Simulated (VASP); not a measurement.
# Al2Cu (I4/mcm) in VASP: further runs

Al2Cu is run at these levels: r2SCAN; tasks: single point.

Program: VASP 6.6.1. These are calculated values, not measurements. Logs are shortened: lines on timing, memory, paths and dates and some standing lists are left out, and cuts for length are marked.

## Step 1: The cell of the first run

Symmetry: I4/mcm, No. 140, tetragonal system. Conventional cell: a = 5.991 Å, b = 5.991 Å, c = 4.812 Å, α = 90.00°, β = 90.00°, γ = 90.00°. Al (site symmetry m2m) has 4 Cu at 2.55 Å and 11 Al at 2.70 to 3.19 Å within 3.4 Å. Cu (site symmetry 422) has 2 Cu at 2.41 Å and 8 Al at 2.55 Å within 3.2 Å.

## Step 2: Single point, r2SCAN

POSCAR reads:

```
Al2Cu
1.0
   -2.9953897689      2.9953897689      2.4060797734
    2.9953897689     -2.9953897689      2.4060797734
    2.9953897689      2.9953897689     -2.4060797734
Al Cu
4 2
Direct
    0.8405370484      0.6594629516      0.5000000000
    0.6594629516      0.1594629516      0.8189259031
    0.3405370484      0.8405370484      0.1810740969
    0.1594629516      0.3405370484      0.5000000000
    0.2500000000      0.2500000000      0.0000000000
    0.7500000000      0.7500000000      0.0000000000
```

INCAR.step1 reads:

```
ALGO     = Normal         # electronic algorithm
EDIFF    = 1E-4           # SCF threshold, eV
ENCUT    = 520            # plane-wave cutoff, eV
GGA      = PE             # functional
ISMEAR   = 0              # smearing method
LASPH    = True           # aspherical terms in the spheres
LCHARG   = False          # write CHGCAR
LREAL    = False          # projectors in reciprocal space
LWAVE    = True           # write WAVECAR
NBANDS   = 26             # bands
NELM     = 80             # most SCF steps
PREC     = Accurate       # precision mode
SIGMA    = 0.1            # smearing width, eV
```

INCAR.step2 reads:

```
ALGO     = Normal         # electronic algorithm
EDIFF    = 1E-6           # SCF threshold, eV
ENCUT    = 520            # plane-wave cutoff, eV
ISIF     = 2              # what is computed and relaxed
ISMEAR   = 0              # smearing method
ISTART   = 1            
LASPH    = True           # aspherical terms in the spheres
LCHARG   = True           # write CHGCAR
LELF     = True           # ELF
LMIXTAU  = True         
LREAL    = False          # projectors in reciprocal space
LVHAR    = True         
LWAVE    = False          # write WAVECAR
METAGGA  = R2SCAN         # meta-GGA
NBANDS   = 26             # bands
NELM     = 80             # most SCF steps
PREC     = Accurate       # precision mode
SIGMA    = 0.1            # smearing width, eV
```

KPOINTS reads:

```
k-points
0
Gamma
  10 10 10
```

Potentials or basis: VASP PAW PBE potentials, release 64 (Al, Cu).

Run with:

```
> cat potpaw_PBE.64/Al/POTCAR potpaw_PBE.64/Cu/POTCAR > POTCAR
> cp INCAR.step1 INCAR
> mpirun -np 1 vasp_std > vasp.out
> cp INCAR.step2 INCAR
> mpirun -np 1 vasp_std > vasp.out
```

OUTCAR:

```text
EDIFF = 1E-6
   ENCUT = 520
   ISIF = 2
   ISMEAR = 0
   ISTART = 1
   LASPH = True
   LREAL = False
   METAGGA = R2SCAN
   NELM = 80
   PREC = Accurate

 ion  position               nearest neighbor table
   1  0.841  0.659  0.500-   5 2.55   6 2.55   6 2.55   5 2.55   4 2.70   4 2.85   4 2.85   3 3.07
                             2 3.07   2 3.07   3 3.07   3 3.19   2 3.19   3 3.19   2 3.19
   2  0.659  0.159  0.819-   5 2.55   6 2.55   5 2.55   6 2.55   3 2.70   3 2.85   3 2.85   4 3.07
                             1 3.07   1 3.07   4 3.07   1 3.19   4 3.19   1 3.19   4 3.19
   3  0.341  0.841  0.181-   5 2.55   6 2.55   5 2.55   6 2.55   2 2.70   2 2.85   2 2.85   4 3.07
                             1 3.07   1 3.07   4 3.07   4 3.19   1 3.19   1 3.19   4 3.19
   4  0.159  0.341  0.500-   6 2.55   5 2.55   5 2.55   6 2.55   1 2.70   1 2.85   1 2.85   3 3.07
                             2 3.07   2 3.07   3 3.07   3 3.19   2 3.19   2 3.19   3 3.19
   5  0.250  0.250  0.000-   6 2.41   6 2.41   1 2.55   4 2.55   1 2.55   4 2.55   2 2.55   3 2.55
                             2 2.55   3 2.55
   6  0.750  0.750  0.000-   5 2.41   5 2.41   4 2.55   1 2.55   4 2.55   1 2.55   3 2.55   2 2.55
                             3 2.55   2 2.55

  LATTYP: Found a body centered tetragonal cell.
 ALAT       =     5.9907795378
 C/A-ratio  =     0.8032609974

  Lattice vectors:

 A1 = (  -2.9953897689,   2.9953897689,   2.4060797734)
 A2 = (   2.9953897689,  -2.9953897689,   2.4060797734)
 A3 = (   2.9953897689,   2.9953897689,  -2.4060797734)

Analysis of symmetry for initial positions (statically):
=====================================================================
 Subroutine PRICEL returns:
 Original cell was already a primitive cell.

 Routine SETGRP: Setting up the symmetry group for a
 body centered tetragonal supercell.

 Subroutine GETGRP returns: Found 16 space group operations
 (whereof  8 operations were pure point group operations)
 out of a pool of 16 trial point group operations.

The static configuration has the point symmetry C_4h.
 The point group associated with its full space group is D_4h.

Analysis of symmetry for dynamics (positions and initial velocities):
=====================================================================
 Subroutine PRICEL returns:
 Original cell was already a primitive cell.

 Routine SETGRP: Setting up the symmetry group for a
 body centered tetragonal supercell.

 Subroutine GETGRP returns: Found 16 space group operations
 (whereof  8 operations were pure point group operations)
 out of a pool of 16 trial point group operations.

The dynamic configuration has the point symmetry C_4h.
 The point group associated with its full space group is D_4h.

 Subroutine INISYM returns: Found 16 space group operations
 (whereof  8 operations are pure point group operations),
 and found     1 'primitive' translations

----------------------------------------------------------------------------------------

                                     Primitive cell

  volume of cell :      86.3529

  direct lattice vectors                    reciprocal lattice vectors
    -2.995389769  2.995389769  2.406079773     0.000000000  0.166923185  0.207806909
     2.995389769 -2.995389769  2.406079773     0.166923185  0.000000000  0.207806909
     2.995389769  2.995389769 -2.406079773     0.166923185  0.166923185  0.000000000

  length of vectors
     4.871749133  4.871749133  4.871749133     0.266546546  0.266546546  0.236065032

  position of ions in fractional coordinates (direct lattice)
     0.840537048  0.659462952  0.500000000
     0.659462952  0.159462952  0.818925903
     0.340537048  0.840537048  0.181074097
     0.159462952  0.340537048  0.500000000
     0.250000000  0.250000000  0.000000000
     0.750000000  0.750000000  0.000000000

  ion indices of the primitive-cell ions
   primitive index   ion index
                 1           1
                 2           2
                 3           3
                 4           4
                 5           5
                 6           6

----------------------------------------------------------------------------------------

 KPOINTS: k-points

Automatic generation of k-mesh.
 Grid dimensions read from file:
 generate k-points for:   10   10   10

 Generating k-lattice:

  Cartesian coordinates                     Fractional coordinates (reciprocal lattice)
     0.000000000  0.016692318  0.020780691     0.100000000  0.000000000  0.000000000
     0.016692318  0.000000000  0.020780691     0.000000000  0.100000000  0.000000000
     0.016692318  0.016692318  0.000000000     0.000000000  0.000000000  0.100000000

  Length of vectors
     0.026654655  0.026654655  0.023606503

  Shift w.r.t. Gamma in fractional coordinates (k-lattice)
     0.000000000  0.000000000  0.000000000

 Subroutine IBZKPT returns following result:
 ===========================================

 Found    102 irreducible k-points:

 Following reciprocal coordinates:
            Coordinates               Weight
  0.000000  0.000000  0.000000      1.000000
  0.100000 -0.000000  0.000000      8.000000
  0.200000 -0.000000  0.000000      8.000000
  0.300000  0.000000  0.000000      8.000000
  0.400000  0.000000 -0.000000      8.000000
  0.500000 -0.000000  0.000000      4.000000
[... 16 lines left out ...]
  0.300000  0.300000  0.000000      8.000000
  0.400000  0.300000  0.000000     16.000000
 [... further k-points ...]
   k-points           NKPTS =    102   k-points in BZ     NKDIM =    102   number of bands    NBANDS=     26
   number of dos      NEDOS =    301   number of ions     NIONS =      6
   total plane-waves  NPLWV =  46656
   dimension x,y,z NGX =    36 NGY =   36 NGZ =   36
   dimension x,y,z NGXF=    72 NGYF=   72 NGZF=   72
   ions per type =               4   2
   NGX,Y,Z   is equivalent  to a cutoff of  12.28, 12.28, 12.28 a.u.
   NGXF,Y,Z  is equivalent  to a cutoff of  24.57, 24.57, 24.57 a.u.
 SYSTEM =  unknown system
   PREC   = accura    normal or accurate (medium, high low for compatibility)
   ISTART =      1    job   : 0-new  1-cont  2-samecut
   ICHARG =      0    charge: 1-file 2-atom 10-const
   ISPIN  =      1    spin polarized calculation?
   LNONCOLLINEAR =      F non collinear calculations
   LSORBIT =      F    spin-orbit coupling
   LASPH  =      T    aspherical Exc in radial PAW
   ENCUT  =  520.0 eV  38.22 Ry    6.18 a.u.   9.06  9.06  9.06*2*pi/ulx,y,z
   NELM   =     80;   NELMIN=  2; NELMDL=  0     # of ELM steps
   EDIFF  = 0.1E-05   stopping-criterion for ELM
   LREAL  =      F    real-space projection
   EDIFFG = 0.1E-04   stopping-criterion for IOM
   NSW    =      0    number of steps for IOM
   IBRION =     -1    ionic relax: 0-MD 1-quasi-New 2-CG
   NFREE  =      0    steps in history (QN), initial steepest desc. (CG)
   ISIF   =      2    stress and relaxation
   ISYM   =      2    0-nonsym 1-usesym 2-fastsym
   POTIM  = 0.5000    time-step for ionic-motion
   TEBEG  =    0.0;   TEEND  =   0.0 temperature during run
   PSTRESS=    0.0 pullay stress
   NELECT =      34.0000    total number of electrons
   NUPDOWN=      -1.0000    fix difference up-down
   EMIN   =  10.00;   EMAX   =-10.00  energy-range for DOS
   EFERMI =   0.00;   METHOD = LEGACY
   ISMEAR =     0;   SIGMA  =   0.10  broadening in eV -4-tet -1-fermi 0-gaus
   EFERMI_NEDOS =   21; number of points for ismear=-14 and -15
   IALGO  =     38    algorithm
   IMIX   =      4    mixing-type and parameters
     AMIX     =   0.40;   BMIX     =  1.00
     AMIX_MAG =   1.60;   BMIX_MAG =  1.00
  volume/ion in A,a.u.               =      14.39        97.12
  Fermi-wavevector in a.u.,A,eV,Ry     =   1.199892  2.267468 19.588870  1.439741
  Thomas-Fermi vector in A             =   2.335743
   LORBIT       =      0    0 simple, 1 ext, 2 COOP (PROOUT), +10 PAW based schemes
   METAGGA = R2SCAN    functional components
   LHFCALC =     F    Hartree Fock is set to
   AEXX    =    0.0000 exact exchange contribution
   IVDW    =     0    specifies the selected vdW correction
   LEPSILON=     F    determine dielectric tensor
   LRPA    =     F    only Hartree local field effects (RPA)
 non-spin polarized calculation
 Gauss-broadening in eV      SIGMA  =   0.10
  energy-cutoff  :      520.00
  volume of cell :       86.35
 maximum number of plane-waves:      2352
   NGX = 19   NGY = 19   NGZ = 19

 number of electron      34.0000015 magnetization

 Free energy of the ion-electron system (eV)
  ---------------------------------------------------
  ext. energy  EPLUGINS =         0.00000000
  ---------------------------------------------------
  free energy    TOTEN  =       -49.55307485 eV

  energy without entropy =      -49.54379150  energy(sigma->0) =      -49.54843318

 E-fermi :   8.3067     XC(G=0): -11.8690

 val. band max:        8.2910852308   @ k =  -0.2000  -0.3000   0.2000
 cond. band min:       8.3076816720   @ k =   0.3000   0.3000   0.2000
 fundamental gap:      0.0165964412
 Fermi energy:         8.3066901159

 k-point     1 :       0.0000    0.0000    0.0000
  band No.  band energies     occupation
      1      -3.3441      2.00000
      2       2.5944      2.00000
      3       2.8113      2.00000
      4       2.8114      2.00000
      5       2.8677      2.00000
      6       3.7968      2.00000
[... 18 lines left out ...]
     25      14.0622      0.00000
     26      14.6066      0.00000

 k-point     2 :       0.1000   -0.0000    0.0000
  band No.  band energies     occupation
      1      -3.2305      2.00000
      2       2.5798      2.00000
      3       2.7833      2.00000
      4       2.8029      2.00000
      5       2.8895      2.00000
      6       3.7763      2.00000
[... 18 lines left out ...]
     25      14.1897      0.00000
     26      14.9367      0.00000

 k-point     3 :       0.2000   -0.0000    0.0000
  band No.  band energies     occupation
      1      -2.8911      2.00000
      2       2.5438      2.00000
      3       2.5636      2.00000
      4       2.7758      2.00000
      5       2.9431      2.00000
      6       3.6937      2.00000
[... 18 lines left out ...]
     25      14.5822      0.00000
     26      15.1289      0.00000

 k-point     4 :       0.3000    0.0000    0.0000
  band No.  band energies     occupation
      1      -2.3300      2.00000
      2       1.7324      2.00000
      3       2.5224      2.00000
      4       2.7257      2.00000
      5       2.9958      2.00000
      6       3.5620      2.00000
[... 18 lines left out ...]
     25      15.2677      0.00000
     26      15.7742      0.00000
[... 496 lines left out ...]
      1      -2.9894      2.00000
      2       1.7845      2.00000
      3       2.7397      2.00000
      4       2.8585      2.00000
      5       2.9147      2.00000
      6       3.6350      2.00000
[... 18 lines left out ...]
     25      12.2699      0.00000
     26      17.5016      0.00000

 k-point    23 :       0.3000    0.3000    0.0000
  band No.  band energies     occupation
      1      -0.1662      2.00000
      2       0.1783      2.00000
      3       0.2101      2.00000
      4       2.5176      2.00000
      5       3.3941      2.00000
      6       3.4353      2.00000
[... 18 lines left out ...]
     25      15.0721      0.00000
     26      16.1547      0.00000

 k-point    24 :       0.4000    0.3000    0.0000
  band No.  band energies     occupation
      1      -0.7890      2.00000
      2       0.0409      2.00000
      3       0.9065      2.00000
      4       2.6383      2.00000
      5       3.2381      2.00000
      6       3.3820      2.00000
[... 18 lines left out ...]
     25      15.9113      0.00000
     26      15.9583      0.00000

 [... further k-points ...]

------------------------ aborting loop because EDIFF is reached ----------------------------------------

  FORCE on cell =-STRESS in cart. coord.  units (eV):
  Direction    XX          YY          ZZ          XY          YZ          ZX
  --------------------------------------------------------------------------------------
  -------------------------------------------------------------------------------------
  Total       -0.0711084     -0.0711084     -0.0040913      0.0000000      0.0000000      0.0000000
  in kB       -1.3193346     -1.3193346     -0.0759089      0.0000000      0.0000000      0.0000000
  external PRESSURE =      -0.9048594 kB  Pullay stress =       0.0000000 kB

 VOLUME and BASIS-vectors are now :
 -----------------------------------------------------------------------------
  energy-cutoff  :      520.00
  volume of cell :       86.35
      direct lattice vectors                 reciprocal lattice vectors
    -2.995389769  2.995389769  2.406079773     0.000000000  0.166923185  0.207806909
     2.995389769 -2.995389769  2.406079773     0.166923185  0.000000000  0.207806909
     2.995389769  2.995389769 -2.406079773     0.166923185  0.166923185  0.000000000

 POSITION                                       TOTAL-FORCE (eV/Angst)
 -----------------------------------------------------------------------------------
      0.95531      2.04008      2.40608        -0.003403      0.003403     -0.000000
      0.95531      3.95070      0.00000        -0.003403     -0.003403      0.000000
      2.04008     -0.95531      2.40608         0.003403      0.003403     -0.000000
      2.04008      0.95531      0.00000         0.003403     -0.003403      0.000000
      0.00000      0.00000      1.20304         0.000000     -0.000000      0.000000
      0.00000      0.00000      3.60912         0.000000     -0.000000      0.000000
 -----------------------------------------------------------------------------------
    total drift:                                0.000000     -0.000000      0.000000

  FREE ENERGIE OF THE ION-ELECTRON SYSTEM (eV)
  ---------------------------------------------------
  free  energy   TOTEN  =       -49.5530748504 eV

  energy  without entropy=      -49.5437915024  energy(sigma->0) =      -49.54843318
```

Run time: 7.6 min. Hardware: 1 thread of AMD EPYC 9R45 (Zen 5), shared host; peak memory 0.31 GiB.

Results:

| Quantity | Value |
| --- | --- |
| Free energy | -49.5531 eV |
| Pressure | -0.1 GPa |
| Largest force | 0.005 eV/Å |
| Band gap on the k mesh | zero (bands 17 and 18 overlap by 4.75 eV) |

Forces on the atoms (eV/Å):
```
Al  -0.003  0.003  0.000
Al  -0.003 -0.003  0.000
Al   0.003  0.003  0.000
Al   0.003 -0.003  0.000
Cu   0.000  0.000  0.000
Cu   0.000  0.000  0.000
```

Caveat: the PAW data sets were made with another functional, which shifts forces and pressure a little.

## Step 3: Single point, r2SCAN

This run uses another cell than the first one, of 14.53 Å³/atom.

POSCAR reads:

```
Al2Cu
1.0
   -3.0049001551      3.0049001551      2.4138937951
    3.0049001551     -3.0049001551      2.4138937951
    3.0049001551      3.0049001551     -2.4138937951
Al Cu
4 2
Direct
    0.8404884643      0.6595115357      0.5000000000
    0.6595115357      0.1595115357      0.8190230714
    0.3404884643      0.8404884643      0.1809769286
    0.1595115357      0.3404884643      0.5000000000
    0.2500000000      0.2500000000      0.0000000000
    0.7500000000      0.7500000000      0.0000000000
```

INCAR.step1 reads:

```
PREC = Accurate ; ENCUT = 520
ISMEAR = 0 ; SIGMA = 0.1
LREAL = False ; LASPH = True
NELM = 100 ; NBANDS = 26
GGA = PE ; ALGO = Normal
EDIFF = 1E-4 ; LWAVE = True
LCHARG = False
```

INCAR.step2 reads:

```
PREC = Accurate ; ENCUT = 520
EDIFF = 1E-7 ; ISMEAR = 0
SIGMA = 0.1 ; LREAL = False
LASPH = True ; NELM = 100
ALGO = Normal ; ISIF = 2
LWAVE = False ; LCHARG = False
METAGGA = R2SCAN ; LMIXTAU = True
NBANDS = 26 ; ISTART = 1
```

KPOINTS reads:

```
regular mesh
0
Gamma
  10 10 10
```

Potentials or basis: VASP PAW PBE potentials, release 64 (Al, Cu).

Run with:

```
> cat potpaw_PBE.64/Al/POTCAR potpaw_PBE.64/Cu/POTCAR > POTCAR
> cp INCAR.step1 INCAR
> mpirun -np 1 vasp_std > vasp.out
> cp INCAR.step2 INCAR
> mpirun -np 1 vasp_std > vasp.out
```

Wall time 7.7 min (1 thread of AMD EPYC 9R45 (Zen 5), shared host); peak memory 0.32 GiB.

It converged, with:

```
Free energy            : -49.5500 eV
Pressure               : -1.2 GPa
Band gap on the k mesh : zero (bands 17 and 18 overlap by 4.72 eV)
```

Stress tensor (GPa, compression positive):
```
-1.19  0.00  0.00
 0.00 -1.19  0.00
 0.00  0.00 -1.07
```

Levels at points of the mesh, in eV from the Fermi level:
| k point | band 14 | band 15 | band 16 | band 17 | band 18 | band 19 | band 20 | band 21 |
| --- | --- | --- | --- | --- | --- | --- | --- | --- |
| (0.00, 0.00, 0.00) | -2.10 | -1.52 | -1.38 | -1.38 | -0.95 | -0.01 | 0.00 | 1.71 |
| (0.50, 0.00, 0.00) | -3.29 | -2.76 | -2.76 | 0.24 | 0.24 | 4.34 | 4.34 | 4.59 |
| (0.50, 0.50, 0.00) | -3.01 | -1.66 | -1.45 | -0.80 | -0.74 | 0.85 | 1.39 | 4.90 |
| (0.50, 0.50, 0.50) | -3.41 | -3.41 | -1.95 | 2.82 | 3.09 | 3.09 | 3.51 | 4.70 |

Caveat: the PAW data sets were made with another functional, which shifts forces and pressure a little.

[end of part 1 of 2]

The gap in the log of VASP goes by the Fermi energy; the results here count the filled bands.